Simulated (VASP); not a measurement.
# Mn (P6_3/mmc) in VASP: single point with PBE

Aim: the single point of Mn with PBE.

All numbers are computed with VASP 6.6.1; they aren't measurements. Logs are shortened: lines on timing, memory, paths and dates and some standing lists are left out, and cuts for length are marked.

## (1) The cell of the first run

Symmetry: P6_3/mmc, No. 194, hexagonal system. The conventional cell has a = 3.720 Å, b = 3.720 Å, c = 4.312 Å, α = 90.00°, β = 90.00°, γ = 120.00°. Within 2.8 Å of Mn (site symmetry -6m2) lie 5 Mn at 2.15 to 2.16 Å. Within 2.8 Å of Mn (site symmetry -6m2) lie 3 Mn at 2.15 Å.

This isn't the form of Mn at room conditions, which is a 58-atom cubic cell.

## (2) Single point, PBE

Input file INCAR:

```
SYSTEM = Mn
PREC = Accurate
ENCUT = 680
EDIFF = 1E-6
ISMEAR = 0
SIGMA = 0.1
LREAL = .FALSE.
LASPH = .TRUE.
NELM = 120
ALGO = Normal
ISIF = 2
LWAVE = .FALSE.
LCHARG = .TRUE.
GGA = PE
LELF = .TRUE.
LVHAR = .TRUE.
NBANDS = 38
GGA_COMPAT = .FALSE.
```

Input file KPOINTS:

```
regular mesh
0
G
  6 6 4
  0 0 0
```

Input file POSCAR:

```
Mn
1.0
    3.7200960862      0.0000000000      0.0000000000
   -1.8600480431      3.2216977151      0.0000000000
    0.0000000000      0.0000000000      4.3123258494
Mn
4
Direct
    0.0000000000      0.0000000000      0.2500000000
    0.0000000000      0.0000000000      0.7500000000
    0.3333333333      0.6666666667      0.7500000000
    0.6666666667      0.3333333333      0.2500000000
```

Potentials or basis: VASP PAW PBE potentials, release 64 (Mn_sv).

Command:

```
$ cat potpaw_PBE.64/Mn_sv/POTCAR > POTCAR
$ mpirun -np 1 vasp_std > vasp.out
```

OUTCAR:

```text
SYSTEM = Mn
   PREC = Accurate
   ENCUT = 680
   EDIFF = 1E-6
   ISMEAR = 0
   LREAL = .FALSE.
   LASPH = .TRUE.
   NELM = 120
   ISIF = 2
   GGA = PE

 ion  position               nearest neighbor table
   1  0.000  0.000  0.250-   4 2.15   4 2.15   4 2.15   2 2.16   2 2.16
   2  0.000  0.000  0.750-   3 2.15   3 2.15   3 2.15   1 2.16   1 2.16
   3  0.333  0.667  0.750-   2 2.15   2 2.15   2 2.15
   4  0.667  0.333  0.250-   1 2.15   1 2.15   1 2.15

  LATTYP: Found a hexagonal cell.
 ALAT       =     3.7200960862
 C/A-ratio  =     1.1591974372

  Lattice vectors:

 A1 = (   3.7200960862,   0.0000000000,   0.0000000000)
 A2 = (  -1.8600480431,   3.2216977151,   0.0000000000)
 A3 = (   0.0000000000,   0.0000000000,   4.3123258494)

Analysis of symmetry for initial positions (statically):
=====================================================================
 Subroutine PRICEL returns:
 Original cell was already a primitive cell.

 Routine SETGRP: Setting up the symmetry group for a
 hexagonal supercell.

 Subroutine GETGRP returns: Found 24 space group operations
 (whereof 12 operations were pure point group operations)
 out of a pool of 24 trial point group operations.

The static configuration has the point symmetry D_3d.
 The point group associated with its full space group is D_6h.

Analysis of symmetry for dynamics (positions and initial velocities):
=====================================================================
 Subroutine PRICEL returns:
 Original cell was already a primitive cell.

 Routine SETGRP: Setting up the symmetry group for a
 hexagonal supercell.

 Subroutine GETGRP returns: Found 24 space group operations
 (whereof 12 operations were pure point group operations)
 out of a pool of 24 trial point group operations.

The dynamic configuration has the point symmetry D_3d.
 The point group associated with its full space group is D_6h.

 Subroutine INISYM returns: Found 24 space group operations
 (whereof 12 operations are pure point group operations),
 and found     1 'primitive' translations

----------------------------------------------------------------------------------------

                                     Primitive cell

  volume of cell :      51.6833

  direct lattice vectors                    reciprocal lattice vectors
     3.720096086  0.000000000  0.000000000     0.268810261  0.155197677  0.000000000
    -1.860048043  3.221697715  0.000000000     0.000000000  0.310395353  0.000000000
     0.000000000  0.000000000  4.312325849     0.000000000  0.000000000  0.231893422

  length of vectors
     3.720096086  3.720096086  4.312325849     0.310395353  0.310395353  0.231893422

  position of ions in fractional coordinates (direct lattice)
     0.000000000  0.000000000  0.250000000
     0.000000000  0.000000000  0.750000000
     0.333333333  0.666666667  0.750000000
     0.666666667  0.333333333  0.250000000

  ion indices of the primitive-cell ions
   primitive index   ion index
                 1           1
                 2           2
                 3           3
                 4           4

----------------------------------------------------------------------------------------

 KPOINTS: regular mesh

Automatic generation of k-mesh.
 Grid dimensions read from file:
 generate k-points for:    6    6    4

 Generating k-lattice:

  Cartesian coordinates                     Fractional coordinates (reciprocal lattice)
     0.044801710  0.025866279  0.000000000     0.166666667  0.000000000  0.000000000
     0.000000000  0.051732559  0.000000000     0.000000000  0.166666667  0.000000000
     0.000000000  0.000000000  0.057973356     0.000000000  0.000000000  0.250000000

  Length of vectors
     0.051732559  0.051732559  0.057973356

  Shift w.r.t. Gamma in fractional coordinates (k-lattice)
     0.000000000  0.000000000  0.000000000

 Subroutine IBZKPT returns following result:
 ===========================================

 Found     21 irreducible k-points:

 Following reciprocal coordinates:
            Coordinates               Weight
  0.000000  0.000000  0.000000      1.000000
  0.166667  0.000000  0.000000      6.000000
  0.333333  0.000000  0.000000      6.000000
  0.500000  0.000000  0.000000      3.000000
  0.166667  0.166667  0.000000      6.000000
  0.333333  0.166667  0.000000     12.000000
[... 13 lines left out ...]
  0.333333  0.166667  0.500000     12.000000
  0.333333  0.333333  0.500000      2.000000
   k-points           NKPTS =     21   k-points in BZ     NKDIM =     21   number of bands    NBANDS=     38
   number of dos      NEDOS =    301   number of ions     NIONS =      4
   total plane-waves  NPLWV =  40960
   dimension x,y,z NGX =    32 NGY =   32 NGZ =   40
   dimension x,y,z NGXF=    64 NGYF=   64 NGZF=   80
   ions per type =               4
   NGX,Y,Z   is equivalent  to a cutoff of  14.30, 14.30, 15.42 a.u.
   NGXF,Y,Z  is equivalent  to a cutoff of  28.60, 28.60, 30.84 a.u.
 SYSTEM =  Mn
   PREC   = accura    normal or accurate (medium, high low for compatibility)
   ISTART =      0    job   : 0-new  1-cont  2-samecut
   ICHARG =      2    charge: 1-file 2-atom 10-const
   ISPIN  =      1    spin polarized calculation?
   LNONCOLLINEAR =      F non collinear calculations
   LSORBIT =      F    spin-orbit coupling
   LASPH  =      T    aspherical Exc in radial PAW
   ENCUT  =  680.0 eV  49.98 Ry    7.07 a.u.   7.91  7.91  9.17*2*pi/ulx,y,z
   NELM   =    120;   NELMIN=  2; NELMDL= -5     # of ELM steps
   EDIFF  = 0.1E-05   stopping-criterion for ELM
   LREAL  =      F    real-space projection
   EDIFFG = 0.1E-04   stopping-criterion for IOM
   NSW    =      0    number of steps for IOM
   IBRION =     -1    ionic relax: 0-MD 1-quasi-New 2-CG
   NFREE  =      0    steps in history (QN), initial steepest desc. (CG)
   ISIF   =      2    stress and relaxation
   ISYM   =      2    0-nonsym 1-usesym 2-fastsym
   POTIM  = 0.5000    time-step for ionic-motion
   TEBEG  =    0.0;   TEEND  =   0.0 temperature during run
   PSTRESS=    0.0 pullay stress
   NELECT =      60.0000    total number of electrons
   NUPDOWN=      -1.0000    fix difference up-down
   EMIN   =  10.00;   EMAX   =-10.00  energy-range for DOS
   EFERMI =   0.00;   METHOD = LEGACY
   ISMEAR =     0;   SIGMA  =   0.10  broadening in eV -4-tet -1-fermi 0-gaus
   EFERMI_NEDOS =   21; number of points for ismear=-14 and -15
   IALGO  =     38    algorithm
   IMIX   =      4    mixing-type and parameters
     AMIX     =   0.40;   BMIX     =  1.00
     AMIX_MAG =   1.60;   BMIX_MAG =  1.00
  volume/ion in A,a.u.               =      12.92        87.19
  Fermi-wavevector in a.u.,A,eV,Ry     =   1.720581  3.251426 40.278665  2.960398
  Thomas-Fermi vector in A             =   2.796993
   LORBIT       =      0    0 simple, 1 ext, 2 COOP (PROOUT), +10 PAW based schemes
   GGA     = PE    functional components
   LHFCALC =     F    Hartree Fock is set to
   AEXX    =    0.0000 exact exchange contribution
   IVDW    =     0    specifies the selected vdW correction
   LEPSILON=     F    determine dielectric tensor
   LRPA    =     F    only Hartree local field effects (RPA)
 non-spin polarized calculation
 Gauss-broadening in eV      SIGMA  =   0.10
  energy-cutoff  :      680.00
  volume of cell :       51.68
 maximum number of plane-waves:      2118
 NGX is ok and might be reduce to    32
   NGX = 15   NGY = 15   NGZ = 19

 number of electron      59.9999972 magnetization

 Free energy of the ion-electron system (eV)
  ---------------------------------------------------
  ext. energy  EPLUGINS =         0.00000000
  ---------------------------------------------------
  free energy    TOTEN  =       -32.92595855 eV

  energy without entropy =      -32.89715391  energy(sigma->0) =      -32.91155623

 E-fermi :  11.3082     XC(G=0): -12.8076

 val. band max:       11.3005461763   @ k =   0.1667   0.1667   0.5000
 cond. band min:      11.3151174053   @ k =   0.0000   0.0000   0.0000
 fundamental gap:      0.0145712290
 Fermi energy:        11.3081736216

 k-point     1 :       0.0000    0.0000    0.0000
  band No.  band energies     occupation
      1     -68.3760      2.00000
      2     -68.1944      2.00000
      3     -67.8967      2.00000
      4     -67.8281      2.00000
      5     -37.7730      2.00000
      6     -37.3584      2.00000
[... 30 lines left out ...]
     37      12.5025      0.00000
     38      13.2457      0.00000

 k-point     2 :       0.1667    0.0000    0.0000
  band No.  band energies     occupation
      1     -68.3590      2.00000
      2     -68.1741      2.00000
      3     -67.9140      2.00000
      4     -67.8499      2.00000
      5     -37.7674      2.00000
      6     -37.3842      2.00000
[... 30 lines left out ...]
     37      13.3275      0.00000
     38      13.5735      0.00000

 k-point     3 :       0.3333    0.0000    0.0000
  band No.  band energies     occupation
      1     -68.3200      2.00000
      2     -68.1222      2.00000
      3     -67.9526      2.00000
      4     -67.9054      2.00000
      5     -37.7561      2.00000
      6     -37.4308      2.00000
[... 30 lines left out ...]
     37      13.5244      0.00000
     38      14.6284      0.00000

 k-point     4 :       0.5000    0.0000    0.0000
  band No.  band energies     occupation
      1     -68.2970      2.00000
      2     -68.0826      2.00000
      3     -67.9721      2.00000
      4     -67.9502      2.00000
      5     -37.7503      2.00000
      6     -37.4522      2.00000
[... 30 lines left out ...]
     37      13.5207      0.00000
     38      14.1210      0.00000
[... 580 lines left out ...]
      4     -67.9230      2.00000
      5     -37.3613      2.00000
      6     -37.3613      2.00000
[... 30 lines left out ...]
     37      12.4149      0.00000
     38      12.4149      0.00000

 k-point    20 :       0.3333    0.1667    0.5000
  band No.  band energies     occupation
      1     -68.1846      2.00000
      2     -68.1846      2.00000
      3     -67.9675      2.00000
      4     -67.9675      2.00000
      5     -37.4004      2.00000
      6     -37.4004      2.00000
[... 30 lines left out ...]
     37      13.0566      0.00000
     38      13.0566      0.00000

 k-point    21 :       0.3333    0.3333    0.5000
  band No.  band energies     occupation
      1     -68.1656      2.00000
      2     -68.1656      2.00000
      3     -67.9870      2.00000
      4     -67.9870      2.00000
      5     -37.4255      2.00000
      6     -37.4255      2.00000
[... 30 lines left out ...]
     37      13.7046      0.00000
     38      13.7099      0.00000

------------------------ aborting loop because EDIFF is reached ----------------------------------------

  FORCE on cell =-STRESS in cart. coord.  units (eV):
  Direction    XX          YY          ZZ          XY          YZ          ZX
  --------------------------------------------------------------------------------------
  -------------------------------------------------------------------------------------
  Total       -0.4280088     -0.4280088     -0.4296855      0.0000000     -0.0000000      0.0000000
  in kB      -13.2682240    -13.2682240    -13.3202015      0.0000000     -0.0000000      0.0000000
  external PRESSURE =     -13.2855498 kB  Pullay stress =       0.0000000 kB

 VOLUME and BASIS-vectors are now :
 -----------------------------------------------------------------------------
  energy-cutoff  :      680.00
  volume of cell :       51.68
      direct lattice vectors                 reciprocal lattice vectors
     3.720096086  0.000000000  0.000000000     0.268810261  0.155197677  0.000000000
    -1.860048043  3.221697715  0.000000000     0.000000000  0.310395353  0.000000000
     0.000000000  0.000000000  4.312325849     0.000000000  0.000000000  0.231893422

 POSITION                                       TOTAL-FORCE (eV/Angst)
 -----------------------------------------------------------------------------------
      0.00000      0.00000      1.07808         0.000000      0.000000     -0.000000
      0.00000      0.00000      3.23424         0.000000      0.000000      0.000000
     -0.00000      2.14780      3.23424        -0.000000      0.000000      0.000000
      1.86005      1.07390      1.07808        -0.000000     -0.000000     -0.000000
 -----------------------------------------------------------------------------------
    total drift:                               -0.000000      0.000000     -0.000000

  FREE ENERGIE OF THE ION-ELECTRON SYSTEM (eV)
  ---------------------------------------------------
  free  energy   TOTEN  =       -32.9259585470 eV

  energy  without entropy=      -32.8971539092  energy(sigma->0) =      -32.91155623
```

It took 70 s on 1 thread of AMD EPYC 7R13 (Zen 3), shared host; peak memory 0.18 GiB.

What came out:

```
Free energy            : -32.9260 eV
Pressure               : -1.3 GPa
Band gap on the k mesh : zero (bands 30 and 31 overlap by 0.99 eV)
```

Caveat: the k points lie up to 0.36 Å⁻¹ apart, too coarse for converged energies and pressures of a metal; the run has no spin polarisation. Spin polarisation is off, so any magnetic state and its effect on volume and gap are missing.
